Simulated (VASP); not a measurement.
# H11C20O in VASP: notebook

Runs on H11C20O. Level: PBEsol. Tasks: single point.

Program: VASP 6.6.1. These are calculated values, not measurements. Logs are shortened: lines on timing, memory, paths and dates and some standing lists are left out, and cuts for length are marked.

## 1. The cell of the first run

The cell holds a slab with vacuum, 32 atoms: a = 5.049 Å, b = 5.049 Å, c = 17.836 Å, α = 90.00°, β = 90.00°, γ = 90.00°.

## 2. Single point, PBEsol, collinear spin, ferromagnetic start

INCAR

```
ALGO = Normal
EDIFF = 1E-7
ENCUT = 520
GGA = PS
ISIF = 2
ISMEAR = 0
ISPIN = 2
LASPH = T
LCHARG = F
LORBIT = 11
LREAL = Auto
LWAVE = F
MAGMOM = 0 0 0 0 0 0 0 0 0 0 0 0 0 0 0 0 0 0 0 0 0 0 0 0 0 0 0 0 0 0 0 1
NBANDS = 74
NELM = 150
PREC = Accurate
SIGMA = 0.05
```

KPOINTS

```
k-points
0
Gamma
  3 3 1
```

POSCAR

```
H11C20O
1.0
    5.0487420000      0.0000000000      0.0000000000
    0.0000000000      5.0487420000      0.0000000000
    0.0000000000      0.0000000000     17.8355610000
H C O
11 20 1
Direct
    0.4277868000      0.0000000000      0.0560678000
    0.0722132000      0.0000000000      0.0560678000
    0.9277868000      0.0000000000      0.0560678000
    0.5722132000      0.0000000000      0.0560678000
    0.4277868000      0.5000000000      0.0560678000
    0.0722132000      0.5000000000      0.0560678000
    0.9277868000      0.5000000000      0.0560678000
    0.5722132000      0.5000000000      0.0560678000
    0.2515574397      0.4938807169      0.3444757684
    0.7487740499      0.4934894441      0.3447806251
    0.0665782564      0.9819977901      0.3772262352
    0.2500000000      0.0000000000      0.0916540000
    0.7500000000      0.0000000000      0.0916540000
    0.2500000000      0.5000000000      0.0916540000
    0.7500000000      0.5000000000      0.0916540000
    0.2500000000      0.2500000000      0.1416945000
    0.7500000000      0.2500000000      0.1416945000
    0.2500000000      0.7500000000      0.1416945000
    0.7500000000      0.7500000000      0.1416945000
    0.0002364440      0.2519551158      0.1875843144
    0.4995207051      0.2512286475      0.1878193525
    0.0000305641      0.7500615227      0.1952596080
    0.5000753032      0.7496703807      0.1955081777
    0.0001773117      0.0152394418      0.2419063778
    0.5007286077      0.0142788094      0.2428973656
    0.0008020443      0.4846652020      0.2421636891
    0.4994232041      0.4840719894      0.2421743176
    0.2497276863      0.0893321683      0.2882769654
    0.7510541143      0.0958375653      0.2831352765
    0.2501631280      0.4125624389      0.2872441873
    0.7502189264      0.4113590800      0.2874756706
    0.2513283658      0.9780304056      0.3604453019
```

Potentials or basis: VASP PAW PBE potentials, release 64 (H, C, O).

Command:

```console
$ cat potpaw_PBE.64/H/POTCAR potpaw_PBE.64/C/POTCAR potpaw_PBE.64/O/POTCAR > POTCAR
$ mpirun -np 1 vasp_std > vasp.out
```

OUTCAR:

```text
EDIFF = 1E-7
   ENCUT = 520
   GGA = PS
   ISIF = 2
   ISMEAR = 0
   ISPIN = 2
   LASPH = T
   LORBIT = 11
   LREAL = Auto
   NELM = 150
   PREC = Accurate

 ion  position               nearest neighbor table
   1  0.428  0.000  0.056-   4 0.73  12 1.10
   2  0.072  0.000  0.056-   3 0.73  12 1.10
   3  0.928  0.000  0.056-   2 0.73  13 1.10
   4  0.572  0.000  0.056-   1 0.73  13 1.10
   5  0.428  0.500  0.056-   8 0.73  14 1.10
   6  0.072  0.500  0.056-   7 0.73  14 1.10
   7  0.928  0.500  0.056-   6 0.73  15 1.10
   8  0.572  0.500  0.056-   5 0.73  15 1.10
   9  0.252  0.494  0.344-  30 1.10
  10  0.749  0.493  0.345-  31 1.10
  11  0.067  0.982  0.377-  32 0.98
  12  0.250  0.000  0.092-   1 1.10   2 1.10  16 1.55  18 1.55
  13  0.750  0.000  0.092-   3 1.10   4 1.10  17 1.55  19 1.55
  14  0.250  0.500  0.092-   5 1.10   6 1.10  16 1.55  18 1.55
  15  0.750  0.500  0.092-   7 1.10   8 1.10  17 1.55  19 1.55
  16  0.250  0.250  0.142-  20 1.50  21 1.50  12 1.55  14 1.55
  17  0.750  0.250  0.142-  20 1.51  21 1.51  13 1.55  15 1.55
[... 9 lines left out ...]
  27  0.499  0.484  0.242-  21 1.52  30 1.54  31 1.55  23 1.58
  28  0.250  0.089  0.288-  32 1.40  25 1.55  24 1.55  30 1.63
  29  0.751  0.096  0.283-  25 1.51  24 1.51  31 1.59
  30  0.250  0.413  0.287-   9 1.10  27 1.54  26 1.54  28 1.63
  31  0.750  0.411  0.287-  10 1.10  26 1.55  27 1.55  29 1.59
  32  0.251  0.978  0.360-  11 0.98  28 1.40

  LATTYP: Found a simple tetragonal cell.
 ALAT       =     5.0487420000
 C/A-ratio  =     3.5326742781

  Lattice vectors:

 A1 = (   5.0487420000,   0.0000000000,   0.0000000000)
 A2 = (   0.0000000000,   5.0487420000,   0.0000000000)
 A3 = (   0.0000000000,   0.0000000000,  17.8355610000)

Analysis of symmetry for initial positions (statically):
=====================================================================
 Subroutine PRICEL returns:
 Original cell was already a primitive cell.

 Routine SETGRP: Setting up the symmetry group for a
 simple tetragonal supercell.

 Subroutine GETGRP returns: Found  1 space group operations
 (whereof  1 operations were pure point group operations)
 out of a pool of 16 trial point group operations.

The static configuration has the point symmetry C_1 .

Analysis of symmetry for dynamics (positions and initial velocities):
=====================================================================
 Subroutine PRICEL returns:
 Original cell was already a primitive cell.

 Routine SETGRP: Setting up the symmetry group for a
 simple tetragonal supercell.

 Subroutine GETGRP returns: Found  1 space group operations
 (whereof  1 operations were pure point group operations)
 out of a pool of 16 trial point group operations.

The dynamic configuration has the point symmetry C_1 .

Analysis of structural, dynamic, and magnetic symmetry:
=====================================================================
 Subroutine PRICEL returns:
 Original cell was already a primitive cell.

 Routine SETGRP: Setting up the symmetry group for a
 simple tetragonal supercell.

 Subroutine GETGRP returns: Found  1 space group operations
 (whereof  1 operations were pure point group operations)
 out of a pool of 16 trial point group operations.

The overall configuration has the point symmetry C_1 .

 Subroutine INISYM returns: Found  1 space group operations
 (whereof  1 operations are pure point group operations),
 and found     1 'primitive' translations

----------------------------------------------------------------------------------------

                                     Primitive cell

  volume of cell :     454.6248

  direct lattice vectors                    reciprocal lattice vectors
     5.048742000  0.000000000  0.000000000     0.198069143  0.000000000  0.000000000
     0.000000000  5.048742000  0.000000000     0.000000000  0.198069143  0.000000000
     0.000000000  0.000000000 17.835561000     0.000000000  0.000000000  0.056067763

  length of vectors
     5.048742000  5.048742000 17.835561000     0.198069143  0.198069143  0.056067763

  position of ions in fractional coordinates (direct lattice)
     0.427786800  0.000000000  0.056067800
     0.072213200  0.000000000  0.056067800
     0.927786800  0.000000000  0.056067800
     0.572213200  0.000000000  0.056067800
     0.427786800  0.500000000  0.056067800
     0.072213200  0.500000000  0.056067800
[... 24 lines left out ...]
     0.750218926  0.411359080  0.287475671
     0.251328366  0.978030406  0.360445302

  ion indices of the primitive-cell ions
   primitive index   ion index
[... 56 lines left out ...]

 Found      5 irreducible k-points:

 Following reciprocal coordinates:
            Coordinates               Weight
  0.000000  0.000000  0.000000      1.000000
  0.333333  0.000000  0.000000      2.000000
  0.000000  0.333333  0.000000      2.000000
  0.333333  0.333333  0.000000      2.000000
 -0.333333  0.333333  0.000000      2.000000
[... 38 lines left out ...]
     AMIX_MAG =   1.60;   BMIX_MAG =  1.00
  volume/ion in A,a.u.               =      14.21        95.87
  Fermi-wavevector in a.u.,A,eV,Ry     =   0.978245  1.848615 13.020280  0.956964
  Thomas-Fermi vector in A             =   2.109006
   LORBIT       =     11    0 simple, 1 ext, 2 COOP (PROOUT), +10 PAW based schemes
   GGA     = PS    functional components
   LHFCALC =     F    Hartree Fock is set to
   AEXX    =    0.0000 exact exchange contribution
   IVDW    =     0    specifies the selected vdW correction
   LEPSILON=     F    determine dielectric tensor
   LRPA    =     F    only Hartree local field effects (RPA)
 spin polarized calculation
 Gauss-broadening in eV      SIGMA  =   0.05
  energy-cutoff  :      520.00
  volume of cell :      454.62
 maximum number of plane-waves:     12271
 NGX is ok and might be reduce to    40

 number of electron      97.0000012 magnetization       1.0000031

 Free energy of the ion-electron system (eV)
  ---------------------------------------------------
  ext. energy  EPLUGINS =         0.00000000
  ---------------------------------------------------
  free energy    TOTEN  =      -221.22868882 eV

  energy without entropy =     -221.22868882  energy(sigma->0) =     -221.22868882

 E-fermi :   0.7950     XC(G=0):  -5.0783

 val. band max:        0.5668605708   @ k =   0.0000   0.3333   0.0000
 cond. band min:       1.0172386043   @ k =   0.0000   0.3333   0.0000
 fundamental gap:      0.4503780335
 Fermi energy:         0.7949971782

 spin component 1

 k-point     1 :       0.0000    0.0000    0.0000
  band No.  band energies     occupation
      1     -21.7102      1.00000
      2     -20.5668      1.00000
      3     -18.3195      1.00000
      4     -16.5060      1.00000
      5     -16.1140      1.00000
      6     -16.0416      1.00000
[... 304 lines left out ...]
     59       6.0438      0.00000
     60       6.4143      0.00000
 Fermi energy:         0.7949971782

 spin component 2

 k-point     1 :       0.0000    0.0000    0.0000
  band No.  band energies     occupation
      1     -21.6757      1.00000
      2     -20.5189      1.00000
      3     -18.2586      1.00000
      4     -16.4554      1.00000
      5     -16.0651      1.00000
      6     -16.0269      1.00000
[... 304 lines left out ...]
     59       6.1273      0.00000
     60       6.4602      0.00000
 [bands above 60 left out]

------------------------ aborting loop because EDIFF is reached ----------------------------------------

  FORCE on cell =-STRESS in cart. coord.  units (eV):
  Direction    XX          YY          ZZ          XY          YZ          ZX
  --------------------------------------------------------------------------------------
  -------------------------------------------------------------------------------------
  Total       66.8845012     -9.7002778     -4.2161427     -0.0477828     -0.0612173     -0.0804834
  in kB      235.7126796    -34.1854753    -14.8584241     -0.1683949     -0.2157406     -0.2836376
  external PRESSURE =      62.2229267 kB  Pullay stress =       0.0000000 kB

 VOLUME and BASIS-vectors are now :
 -----------------------------------------------------------------------------
  energy-cutoff  :      520.00
  volume of cell :      454.62
      direct lattice vectors                 reciprocal lattice vectors
     5.048742000  0.000000000  0.000000000     0.198069143  0.000000000  0.000000000
     0.000000000  5.048742000  0.000000000     0.000000000  0.198069143  0.000000000
     0.000000000  0.000000000 17.835561000     0.000000000  0.000000000  0.056067763

 POSITION                                       TOTAL-FORCE (eV/Angst)
 -----------------------------------------------------------------------------------
      2.15979      0.00000      1.00000        -8.855009     -0.038360      0.028992
      0.36459      0.00000      1.00000         8.856580     -0.039776      0.030639
      4.68416      0.00000      1.00000        -8.861516     -0.043473      0.026258
      2.88896      0.00000      1.00000         8.860758     -0.038062      0.029209
      2.15979      2.52437      1.00000        -8.835650      0.034342      0.022042
      0.36459      2.52437      1.00000         8.840600      0.034001      0.025490
[... 24 lines left out ...]
      3.78766      2.07685      5.12729         0.002732     -0.000608      0.021301
      1.26889      4.93782      6.42874         0.087539     -0.070210      0.120439
 -----------------------------------------------------------------------------------
    total drift:                                0.003274      0.004905      0.090755

  FREE ENERGIE OF THE ION-ELECTRON SYSTEM (eV)
  ---------------------------------------------------
  free  energy   TOTEN  =      -221.2286888190 eV

  energy  without entropy=     -221.2286888190  energy(sigma->0) =     -221.22868882

 total charge

# of ion       s       p       d       tot
------------------------------------------
    1        0.736   0.102   0.000   0.837
    2        0.736   0.102   0.000   0.837
    3        0.736   0.101   0.000   0.837
    4        0.736   0.101   0.000   0.837
    5        0.736   0.102   0.000   0.837
    6        0.736   0.102   0.000   0.837
[... 24 lines left out ...]
   31        0.829   1.717   0.000   2.546
   32        1.560   3.587   0.000   5.148
--------------------------------------------------
tot         25.991  39.249   0.000  65.240

 magnetization (x)

# of ion       s       p       d       tot
------------------------------------------
    1        0.000   0.000   0.000   0.000
    2        0.000   0.000   0.000   0.000
    3       -0.000   0.000   0.000   0.000
    4        0.000   0.000   0.000   0.000
    5        0.001   0.000   0.000   0.001
    6        0.001   0.000   0.000   0.001
[... 24 lines left out ...]
   31        0.003  -0.000   0.000   0.003
   32        0.000   0.012   0.000   0.012
--------------------------------------------------
tot          0.075   0.490   0.000   0.565
```

It took 17 min on 1 thread of Intel Xeon Platinum 8259CL at 2.50GHz (Skylake/Cascade Lake), shared host; peak memory 0.78 GiB.

What came out:

```yaml
Free_energy: -221.2287 eV
Largest_force: 8.862 eV/Å
Band_gap_on_the_k_mesh: 0.45 eV
Net_moment: 1.00 μB per cell
Site_moments: H +0.00, -0.00, +0.01 (each value once); C +0.00, +0.01, -0.00, +0.03, +0.40 (each value once); O +0.01 μB
Valence_electrons_inside_the_program's_atomic_spheres: H 0.84, 0.68, 0.73 (each value once); C 2.67, 2.59, 2.50, 2.63, 2.62, 2.48, 2.56, 2.55, 2.46, 2.45 (each value once); O 5.15
```

Forces in eV/Å, atoms in the order of the input:
```
H   -8.855 -0.038  0.029
H    8.857 -0.040  0.031
H   -8.862 -0.043  0.026
H    8.861 -0.038  0.029
H   -8.836  0.034  0.022
H    8.841  0.034  0.025
H   -8.854  0.036  0.026
H    8.852  0.044  0.017
H    0.001  0.011  0.024
H   -0.001  0.013  0.025
H   -0.116 -0.012  0.073
C    0.008 -0.145  1.193
C   -0.001 -0.149  1.186
C    0.022  0.166  1.221
C   -0.032  0.144  1.205
C    0.034 -0.084 -3.035
C   -0.050 -0.020 -3.000
C    0.024  0.061  0.431
C   -0.011  0.033  0.431
C    0.003  0.000 -0.023
C    0.000 -0.003 -0.013
C    0.003  0.002  0.010
C   -0.001 -0.001  0.011
C    0.020 -0.043  0.000
C   -0.022 -0.041 -0.004
C   -0.004  0.039  0.006
C    0.002  0.043  0.002
C    0.036  0.069 -0.165
C   -0.005 -0.006  0.051
C   -0.003  0.007  0.025
C    0.003 -0.001  0.021
O    0.088 -0.070  0.120
```

Levels at points of the mesh, in eV from the valence-band top:
Spin up:
```
           k point  band 45  band 46  band 47  band 48  band 49  band 50  band 51  band 52  band 53  band 54
(0.00, 0.00, 0.00)    -2.51    -2.15    -1.01    -0.51    -0.05     2.16     2.91     3.82     3.87     3.97
```
Spin down:
| k point | band 46 | band 47 | band 48 | band 49 | band 50 | band 51 |
| --- | --- | --- | --- | --- | --- | --- |
| (0.00, 0.00, 0.00) | -2.05 | -0.51 | -0.03 | 0.48 | 2.16 | 3.00 |

Caveat: there is no dipole correction, which matters where the two faces differ; the PAW data sets were made with another functional, which shifts forces and pressure a little.

## 3. Single point, PBEsol, collinear spin

INCAR

```
SYSTEM = H11C20O
ALGO     = Normal         ! electronic algorithm
EDIFF    = 1E-6           ! SCF threshold, eV
ENCUT    = 520            ! plane-wave cutoff, eV
GGA      = PS             ! functional
ISIF     = 2              ! what is computed and relaxed
ISMEAR   = 0              ! smearing method
ISPIN    = 2              ! spin polarisation
LASPH    = .True.         ! aspherical terms in the spheres
LCHARG   = .False.        ! write CHGCAR
LORBIT   = 11             ! projections on sites
LREAL    = Auto         
LWAVE    = .False.        ! write WAVECAR
MAGMOM   = 0 0 0 0 0 0 0 0 0 0 0 0 0 0 0 0 0 0 0 0 0 0 0 0 0 0 0 0 0.31 0 0 0 ! initial moments
NBANDS   = 74             ! bands
NELM     = 150            ! most SCF steps
PREC     = Accurate       ! precision mode
SIGMA    = 0.05           ! smearing width, eV
```

KPOINTS

```
k-points
0
Gamma
  3 3 1
  0 0 0
```

POSCAR

```
H11C20O
1.0
    5.0487420000      0.0000000000      0.0000000000
    0.0000000000      5.0487420000      0.0000000000
    0.0000000000      0.0000000000     17.8355610000
H C O
11 20 1
Direct
    0.4277867635      0.0000000000      0.0560678187
    0.0722132365      0.0000000000      0.0560678187
    0.9277867635      0.0000000000      0.0560678187
    0.5722132365      0.0000000000      0.0560678187
    0.4277867635      0.5000000000      0.0560678187
    0.0722132365      0.5000000000      0.0560678187
    0.9277867635      0.5000000000      0.0560678187
    0.5722132365      0.5000000000      0.0560678187
    0.2515575167      0.4938806538      0.3444757919
    0.7487740510      0.4934894673      0.3447806324
    0.0665781694      0.9819976937      0.3772262616
    0.2499999010      0.0000000000      0.0916540276
    0.7499999010      0.0000000000      0.0916540276
    0.2499999010      0.5000000000      0.0916540276
    0.7499999010      0.5000000000      0.0916540276
    0.2499999010      0.2499999010      0.1416945057
    0.7499999010      0.2499999010      0.1416945057
    0.2499999010      0.7499999010      0.1416945057
    0.7499999010      0.7499999010      0.1416945057
    0.0002364946      0.2519550415      0.1875842874
    0.4995206727      0.2512287219      0.1878193234
    0.0000305026      0.7500615005      0.1952596277
    0.5000752663      0.7496703139      0.1955081761
    0.0001772719      0.0152394398      0.2419063802
    0.5007286964      0.0142788045      0.2428973779
    0.0008019820      0.4846652889      0.2421636751
    0.4994232227      0.4840720718      0.2421743280
    0.2497277540      0.0893321544      0.2882769429
    0.7510540249      0.0958375374      0.2831353048
    0.2501631099      0.4125623769      0.2872441747
    0.7502189654      0.4113591069      0.2874756785
    0.2513283507      0.9780303688      0.3604452924
```

Potentials or basis: VASP PAW PBE potentials, release 64 (H, C, O).

Command:

```console
$ cat potpaw_PBE.64/H/POTCAR potpaw_PBE.64/C/POTCAR potpaw_PBE.64/O/POTCAR > POTCAR
$ mpirun -np 1 vasp_std > vasp.out
```

Wall time 29 min (1 thread of Intel Xeon 8481C, shared host); peak memory 0.78 GiB.

The run converged. Its results:

| Property | Result |
| --- | --- |
| Free energy | -221.2287 eV |
| Largest force | 8.862 eV/Å |
| Band gap on the k mesh | 0.45 eV |
| Net moment | 1.00 μB per cell |
| Site moments | H +0.00, -0.00, +0.01 (each value once); C +0.00, +0.01, -0.00, +0.03, +0.40 (each value once); O +0.01 μB |
| Valence electrons inside the program's atomic spheres | H 0.84, 0.68, 0.73 (each value once); C 2.67, 2.59, 2.50, 2.63, 2.62, 2.48, 2.56, 2.55, 2.46, 2.45 (each value once); O 5.15 |

Forces on the atoms (eV/Å):
```
H   -8.855 -0.038  0.029
H    8.857 -0.040  0.031
H   -8.862 -0.043  0.026
H    8.861 -0.038  0.029
H   -8.836  0.034  0.022
H    8.841  0.034  0.025
H   -8.854  0.036  0.026
H    8.852  0.044  0.017
H    0.001  0.011  0.024
H   -0.001  0.013  0.025
H   -0.116 -0.012  0.073
C    0.008 -0.145  1.193
C   -0.001 -0.149  1.186
C    0.022  0.166  1.221
C   -0.032  0.144  1.205
C    0.034 -0.084 -3.035
C   -0.050 -0.020 -3.000
C    0.024  0.061  0.431
C   -0.011  0.033  0.431
C    0.003  0.000 -0.023
C    0.000 -0.003 -0.013
C    0.003  0.002  0.010
C   -0.001 -0.001  0.011
C    0.020 -0.043  0.000
C   -0.022 -0.041 -0.004
C   -0.004  0.039  0.006
C    0.002  0.043  0.002
C    0.036  0.069 -0.165
C   -0.005 -0.006  0.051
C   -0.003  0.007  0.025
C    0.003 -0.001  0.021
O    0.088 -0.070  0.120
```

Levels at points of the mesh, in eV from the valence-band top:
Spin up:
```csv
k point,band 46,band 47,band 48,band 49,band 50,band 51,band 52,band 53
"(0.00, 0.00, 0.00)",-2.15,-1.01,-0.51,-0.05,2.16,2.91,3.82,3.87
```
Spin down:
```
           k point  band 46  band 47  band 48  band 49  band 50  band 51
(0.00, 0.00, 0.00)    -2.05    -0.51    -0.03     0.48     2.17     3.00
```

Caveat: there is no dipole correction, which matters where the two faces differ; the PAW data sets were made with another functional, which shifts forces and pressure a little.
